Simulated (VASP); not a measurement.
# Sn2S3 (P-3m1) in VASP: further runs, part 2 of 2

VASP 6.6.1. Earlier steps stand in the parts before.

## (3) Relaxation of cell and atoms, PBE

This run uses another cell than the first one, of 24.58 Å³/atom.

The input, INCAR:

```
PREC = Accurate ; ENCUT = 600
EDIFF = 1E-6 ; ISMEAR = 0
SIGMA = 0.1 ; LREAL = F
LASPH = T ; NELM = 80
ALGO = Normal ; ISIF = 3
LWAVE = F ; LCHARG = F
GGA = PE ; IBRION = 2
NSW = 90 ; EDIFFG = -0.04
```

The input, KPOINTS:

```
Automatic mesh
0
Gamma
  6 6 4
```

The input, POSCAR:

```
Sn2S3
1.0
    4.5014802137      0.0000000000      0.0000000000
   -2.2507401069      3.8983962197      0.0000000000
    0.0000000000      0.0000000000      7.0035720077
Sn S
2 3
Direct
    0.3333333333      0.6666666667      0.2450000000
    0.6666666667      0.3333333333      0.7550000000
    0.0000000000      0.0000000000      0.0000000000
    0.3333333333      0.6666666667      0.6450000000
    0.6666666667      0.3333333333      0.3550000000
```

Potentials or basis: VASP PAW PBE potentials, release 64 (Sn_d, S).

Started as:

```console
cat potpaw_PBE.64/Sn_d/POTCAR potpaw_PBE.64/S/POTCAR > POTCAR
mpirun -np 1 vasp_std > vasp.out
```

OUTCAR:

```text
PREC = Accurate
   ENCUT = 600
   EDIFF = 1E-6
   ISMEAR = 0
   LREAL = F
   LASPH = T
   NELM = 80
   ISIF = 3
   GGA = PE
   IBRION = 2
   NSW = 90
   EDIFFG = -0.04

 ion  position               nearest neighbor table
   1  0.333  0.667  0.245-   5 2.71   5 2.71   5 2.71   4 2.80   3 3.11   3 3.11   3 3.11
   2  0.667  0.333  0.755-   4 2.71   4 2.71   4 2.71   5 2.80   3 3.11   3 3.11   3 3.11
   3  0.000  0.000  0.000-   1 3.11   2 3.11   2 3.11   1 3.11   2 3.11   1 3.11
   4  0.333  0.667  0.645-   2 2.71   2 2.71   2 2.71   1 2.80
   5  0.667  0.333  0.355-   1 2.71   1 2.71   1 2.71   2 2.80

  LATTYP: Found a hexagonal cell.
 ALAT       =     4.5014802137
 C/A-ratio  =     1.5558375635

  Lattice vectors:

 A1 = (   4.5014802137,   0.0000000000,   0.0000000000)
 A2 = (  -2.2507401069,   3.8983962197,   0.0000000000)
 A3 = (   0.0000000000,   0.0000000000,   7.0035720077)

Analysis of symmetry for initial positions (statically):
=====================================================================
 Subroutine PRICEL returns:
 Original cell was already a primitive cell.

 Routine SETGRP: Setting up the symmetry group for a
 hexagonal supercell.

 Subroutine GETGRP returns: Found 12 space group operations
 (whereof 12 operations were pure point group operations)
 out of a pool of 24 trial point group operations.

The static configuration has the point symmetry D_3d.

Analysis of symmetry for dynamics (positions and initial velocities):
=====================================================================
 Subroutine PRICEL returns:
 Original cell was already a primitive cell.

 Routine SETGRP: Setting up the symmetry group for a
 hexagonal supercell.

 Subroutine GETGRP returns: Found 12 space group operations
 (whereof 12 operations were pure point group operations)
 out of a pool of 24 trial point group operations.

The dynamic configuration has the point symmetry D_3d.

 Subroutine INISYM returns: Found 12 space group operations
 (whereof 12 operations are pure point group operations),
 and found     1 'primitive' translations

----------------------------------------------------------------------------------------

                                     Primitive cell

  volume of cell :     122.9026

  direct lattice vectors                    reciprocal lattice vectors
     4.501480214  0.000000000  0.000000000     0.222149149  0.128257871  0.000000000
    -2.250740107  3.898396220  0.000000000     0.000000000  0.256515742  0.000000000
     0.000000000  0.000000000  7.003572008     0.000000000  0.000000000  0.142784282

  length of vectors
     4.501480214  4.501480214  7.003572008     0.256515742  0.256515742  0.142784282

  position of ions in fractional coordinates (direct lattice)
     0.333333333  0.666666667  0.245000000
     0.666666667  0.333333333  0.755000000
     0.000000000  0.000000000  0.000000000
     0.333333333  0.666666667  0.645000000
     0.666666667  0.333333333  0.355000000

  ion indices of the primitive-cell ions
   primitive index   ion index
                 1           1
                 2           2
                 3           3
                 4           4
                 5           5

----------------------------------------------------------------------------------------

[... 56 lines left out ...]
   NGX,Y,Z   is equivalent  to a cutoff of  13.30, 13.30, 13.29 a.u.
   NGXF,Y,Z  is equivalent  to a cutoff of  26.59, 26.59, 26.59 a.u.
 SYSTEM =  unknown system
   PREC   = accura    normal or accurate (medium, high low for compatibility)
   ISTART =      0    job   : 0-new  1-cont  2-samecut
   ICHARG =      2    charge: 1-file 2-atom 10-const
   ISPIN  =      1    spin polarized calculation?
   LNONCOLLINEAR =      F non collinear calculations
   LSORBIT =      F    spin-orbit coupling
   LASPH  =      T    aspherical Exc in radial PAW
   ENCUT  =  600.0 eV  44.10 Ry    6.64 a.u.   8.99  8.99 13.99*2*pi/ulx,y,z
   NELM   =     80;   NELMIN=  2; NELMDL= -5     # of ELM steps
   EDIFF  = 0.1E-05   stopping-criterion for ELM
   LREAL  =      F    real-space projection
   EDIFFG = -.4E-01   stopping-criterion for IOM
   NSW    =     90    number of steps for IOM
   IBRION =      2    ionic relax: 0-MD 1-quasi-New 2-CG
   NFREE  =      1    steps in history (QN), initial steepest desc. (CG)
   ISIF   =      3    stress and relaxation
   ISYM   =      2    0-nonsym 1-usesym 2-fastsym
   POTIM  = 0.5000    time-step for ionic-motion
   TEBEG  =    0.0;   TEEND  =   0.0 temperature during run
   PSTRESS=    0.0 pullay stress
   NELECT =      46.0000    total number of electrons
   NUPDOWN=      -1.0000    fix difference up-down
   EMIN   =  10.00;   EMAX   =-10.00  energy-range for DOS
   EFERMI =   0.00;   METHOD = LEGACY
   ISMEAR =     0;   SIGMA  =   0.10  broadening in eV -4-tet -1-fermi 0-gaus
   EFERMI_NEDOS =   21; number of points for ismear=-14 and -15
   IALGO  =     38    algorithm
   IMIX   =      4    mixing-type and parameters
     AMIX     =   0.40;   BMIX     =  1.00
     AMIX_MAG =   1.60;   BMIX_MAG =  1.00
  volume/ion in A,a.u.               =      24.58       165.88
  Fermi-wavevector in a.u.,A,eV,Ry     =   1.179797  2.229492 18.938221  1.391920
  Thomas-Fermi vector in A             =   2.316101
   LORBIT       =      0    0 simple, 1 ext, 2 COOP (PROOUT), +10 PAW based schemes
   GGA     = PE    functional components
   LHFCALC =     F    Hartree Fock is set to
   AEXX    =    0.0000 exact exchange contribution
   IVDW    =     0    specifies the selected vdW correction
   LEPSILON=     F    determine dielectric tensor
   LRPA    =     F    only Hartree local field effects (RPA)
 conjugate gradient relaxation of ions
 non-spin polarized calculation
 Gauss-broadening in eV      SIGMA  =   0.10
  energy-cutoff  :      600.00
  volume of cell :      122.90
 maximum number of plane-waves:      4140
   NGX = 17   NGY = 17   NGZ = 27

--------------------------------------- Ionic step        1  -------------------------------------------

 number of electron      46.0000011 magnetization

 Free energy of the ion-electron system (eV)
  ---------------------------------------------------
  ext. energy  EPLUGINS =         0.00000000
  ---------------------------------------------------
  free energy    TOTEN  =       -20.72029229 eV

  energy without entropy =      -20.71251475  energy(sigma->0) =      -20.71640352

------------------------ aborting loop because EDIFF is reached ----------------------------------------

  FORCE on cell =-STRESS in cart. coord.  units (eV):
  Direction    XX          YY          ZZ          XY          YZ          ZX
  --------------------------------------------------------------------------------------
  -------------------------------------------------------------------------------------
  Total       -2.5469865     -2.5469865     -0.7147307      0.0000000      0.0000000      0.0000000
  in kB      -33.2029223    -33.2029223     -9.3173434      0.0000000      0.0000000      0.0000000
  external PRESSURE =     -25.2410627 kB  Pullay stress =       0.0000000 kB
[... 98 lines left out ...]
  FREE ENERGIE OF THE ION-ELECTRON SYSTEM (eV)
  ---------------------------------------------------
  free  energy   TOTEN  =       -20.8382201551 eV

  energy  without entropy=      -20.8325695194  energy(sigma->0) =      -20.83539484

 E-fermi :   6.5948     XC(G=0): -10.0678

 val. band max:        6.5830526090   @ k =   0.1667   0.0000   0.0000
 cond. band min:       6.6185521362   @ k =   0.0000   0.0000   0.5000
 fundamental gap:      0.0354995271
 Fermi energy:         6.5947884130

 k-point     1 :       0.0000    0.0000    0.0000
  band No.  band energies     occupation
      1     -14.9154      2.00000
      2     -14.9096      2.00000
      3     -14.9096      2.00000
      4     -14.9095      2.00000
      5     -14.9076      2.00000
      6     -14.9076      2.00000
[... 709 lines left out ...]
     26      10.6879      0.00000
     27      11.7039      0.00000

[... ionic steps 4 to 26 ...]

--------------------------------------- Ionic step       27  -------------------------------------------

 number of electron      45.9999998 magnetization

------------------------ aborting loop because EDIFF is reached ----------------------------------------
[... 73 lines left out ...]
--------------------------------------- Ionic step       29  -------------------------------------------

 number of electron      46.0000004 magnetization

 Free energy of the ion-electron system (eV)
  ---------------------------------------------------
  ext. energy  EPLUGINS =         0.00000000
  ---------------------------------------------------
  free energy    TOTEN  =       -21.77642590 eV

  energy without entropy =      -21.76503698  energy(sigma->0) =      -21.77073144

 E-fermi :   5.4477     XC(G=0):  -9.2847

 val. band max:        5.4033576353   @ k =   0.1667   0.0000   0.2500
 cond. band min:       5.5044397197   @ k =   0.0000   0.0000   0.5000
 fundamental gap:      0.1010820844
 Fermi energy:         5.4477234703

 k-point     1 :       0.0000    0.0000    0.0000
  band No.  band energies     occupation
      1     -16.4000      2.00000
      2     -16.4000      2.00000
      3     -16.3947      2.00000
      4     -16.3947      2.00000
      5     -16.3847      2.00000
      6     -16.3816      2.00000
[... 741 lines left out ...]
  FREE ENERGIE OF THE ION-ELECTRON SYSTEM (eV)
  ---------------------------------------------------
  free  energy   TOTEN  =       -21.7764259018 eV

  energy  without entropy=      -21.7650369801  energy(sigma->0) =      -21.77073144

 reached required accuracy - stopping structural energy minimisation
```

Run time: 13 min. Hardware: 1 thread of AMD EPYC 9R45 (Zen 5), shared host; peak memory 0.28 GiB.

What came out:

```
Free energy                           : -21.7764 eV
Relaxed volume                        : 25.08 Å³/atom
Relaxed cell                          : a = 3.924 Å, b = 3.924 Å, c = 9.402 Å, α = 90.00°, β = 90.00°, γ = 120.00°
Space group after relaxing (to 0.1 Å) : P-3m1 (No. 164)
Energy gained by relaxing             : 211.2 meV/atom
Ionic steps                           : 29
Pressure after relaxing               : -0.2 GPa
Largest force after relaxing          : 0.039 eV/Å
Band gap on the k mesh                : zero (bands 23 and 24 overlap by 0.34 eV)
```

Forces on the atoms (eV/Å):
```
Sn   0.000  0.000 -0.039
Sn   0.000  0.000  0.039
S    0.000  0.000  0.000
S    0.000  0.000 -0.017
S    0.000  0.000  0.017
```

Stress tensor (GPa, compression positive):
```
-0.25  0.00  0.00
 0.00 -0.25  0.00
 0.00  0.00  0.02
```

The path:
| step | energy change (eV) | largest force (eV/Å) | pressure (GPa) | volume (Å³) |
| --- | --- | --- | --- | --- |
| 1 | 0.0000 | 0.5821 | -2.52 | 122.90 |
| 2 | -0.1088 | 0.7795 | 0.31 | 116.13 |
| 3 | -0.1179 | 0.8509 | 1.53 | 113.77 |
| 4 | -0.2182 | 0.7074 | 1.61 | 113.01 |
| 5 | -0.4685 | 0.1395 | 2.56 | 110.51 |
| 6 | 0.1703 | 3.1784 | 7.70 | 104.70 |
| 7 | -0.5041 | 0.2737 | 2.82 | 109.70 |
| 8 | -0.6068 | 0.4451 | 1.84 | 111.53 |
| 9 | -0.7327 | 1.1923 | -0.69 | 116.69 |
| 10 | -0.8724 | 0.9962 | -0.44 | 117.45 |
| 11 | -1.0091 | 0.5528 | 0.46 | 118.37 |
| 12 | -1.0175 | 0.3996 | 0.92 | 118.54 |
| 13 | -1.0429 | 0.1869 | 0.11 | 120.72 |
| 14 | -1.0463 | 0.1265 | -0.32 | 121.99 |
| 15 | -1.0463 | 0.1292 | -0.30 | 121.91 |
| 16 | -1.0479 | 0.0879 | 0.14 | 121.29 |
| 17 | -1.0479 | 0.0833 | 0.12 | 121.32 |
| 18 | -1.0490 | 0.0669 | 0.09 | 121.43 |
| 19 | -1.0507 | 0.0413 | 0.06 | 121.76 |
| 20 | -1.0509 | 0.0445 | 0.01 | 121.89 |
| 21 | -1.0519 | 0.0186 | 0.10 | 122.07 |
| 22 | -1.0529 | 0.0370 | 0.21 | 122.32 |
| 23 | -1.0532 | 0.0956 | 0.44 | 122.82 |
| 24 | -1.0533 | 0.0781 | 0.36 | 122.66 |
| 25 | -1.0536 | 0.0751 | 0.33 | 122.79 |
| 26 | -1.0544 | 0.0689 | 0.25 | 123.19 |
| 27 | -1.0555 | 0.0574 | 0.10 | 124.00 |
| 28 | -1.0561 | 0.0348 | -0.20 | 125.60 |
| 29 | -1.0561 | 0.0391 | -0.16 | 125.40 |

Final structure:
```
Sn S
1.0
     3.92430    0.00000    0.00000
    -1.96215    3.39854    0.00000
     0.00000    0.00000    9.40220
Sn S
2 3
Direct
  0.33333 0.66667 0.18259
  0.66667 0.33333 0.81741
  0.00000 0.00000 0.00000
  0.33333 0.66667 0.67368
  0.66667 0.33333 0.32632
```

Caveat: semilocal functionals underestimate gaps, so a narrow gap can read as zero; a cell axis changed by over 15 % at a fixed basis, so the end point is rough; spin-orbit coupling is left out, which moves the levels of the heavy elements; this functional lacks dispersion, which binds the layers, so the pressure and a relaxed spacing across them are unreliable.
